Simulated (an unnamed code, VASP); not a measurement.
**PtS2: VASP beside the unnamed code**

INCAR

```
PREC = Accurate
ENCUT = 400
EDIFF = 1E-6
ISMEAR = 0
SIGMA = 0.1
LREAL = False
LASPH = True
NELM = 120
ALGO = Normal
ISIF = 2
LWAVE = False
LCHARG = True
LDIPOL = True
IDIPOL = 3
DIPOL = 0.5 0.5 0.386
GGA = PE
IVDW = 12
LELF = True
LVHAR = True
LVACPOTAV = True
NBANDS = 31
GGA_COMPAT = False
NELMDL = -8
```

File KPOINTS:

```
regular mesh
0
Gamma
  12 12 1
```

File POSCAR:

```
PtS2
1.0
    3.4284635896      0.0000000000      0.0000000000
   -1.7142317948      2.9691365645      0.0000000000
    0.0000000000      0.0000000000     23.1690059799
Pt S
2 4
Direct
    0.0000000000      0.0000000000      0.2553951387
    1.4444444444      0.5555555556      0.5162825930
    0.3333333333      0.6666666667      0.3165652854
    0.3333333333      0.6666666667      0.1942249920
    1.1111111111     -0.1111111111      0.5774527397
    1.1111111111     -0.1111111111      0.4551124463
```

Input for the unnamed code:

```yaml
crystal:
  lattice:
    - [3.4284635896, 0.0, 0.0]
    - [-1.7142317948, 2.9691365645, 0.0]
    - [0.0, 0.0, 23.1690059799]
  atoms:
    - { symbol: Pt, position: [0.0, 0.0, 0.2553951387] }
    - { symbol: S, position: [0.3333333333, 0.6666666667, 0.3165652854] }
    - { symbol: S, position: [0.3333333333, 0.6666666667, 0.194224992] }
    - { symbol: Pt, position: [1.4444444444, 0.5555555556, 0.516282593] }
    - { symbol: S, position: [1.1111111111, -0.1111111111, 0.5774527397] }
    - { symbol: S, position: [1.1111111111, -0.1111111111, 0.4551124463] }
basis:
  ecutwfc: 420
kpoints:
  mp_grid: { grid: [12, 12, 1] }
hamiltonian:
  xc: pbe
  pseudopotentials: { kind: paw, paw: { folder: soft_1 } }
  dispersion: d3bj
scf:
  occupations: { method: gaussian, width: 0.1 }
output:
  forces: true
  eigenvalues: true
efield:
  axis: 3
  dipole_correction: true
  ramp_width: 0.04
```

Alike in both runs: task single point; functional PBE; dispersion D3(BJ); k mesh 12 × 12 × 1; occupations gaussian, width 0.1 eV; no spin polarisation.

|  | VASP | unnamed code |
| --- | --- | --- |
| version | VASP 6.6.1 | unnamed code |
| potentials or method | VASP PAW PBE potentials, release 64 (Pt, S), cutoff 400 eV | scalar-relativistic, plane waves, PAW |
| valence electrons in the cell | 44 | 60 |

|  | VASP | unnamed code | unnamed code less VASP |
| --- | --- | --- | --- |
| gap on the k mesh at the Fermi level (eV) | none | none | - |
| rms of the force components (eV/Å) | 0.170 | 0.175 | +0.0051 |
| work function, face that differs most (eV) | 5.23 | 5.25 | +0.020 |

A gap of «none» marks a metal or a gap that the smearing closes. VASP's potentials hold 44 valence electrons a cell and the unnamed code's 60, so a difference there can come from the potentials and not from the codes.

Spin-orbit coupling is off throughout.

Time and hardware:

|  | VASP | unnamed code |
| --- | --- | --- |
| wall time | not given | 55 s |
| run on | 1 core | 1 thread |
| processor | Intel Xeon 6975P-C | Arm Neoverse N1 |
| launch command | `mpirun -np 1 vasp_std > vasp.out` | `dft run input.yaml --threads 1 --pin off --max-ram 3072MiB --backend cpu --events-out ev --progress --plain --runs-dir out` |

Each run was timed once on a host shared with other jobs, which can slow it. A time includes anything else that the run computed. The unnamed code was a development build.
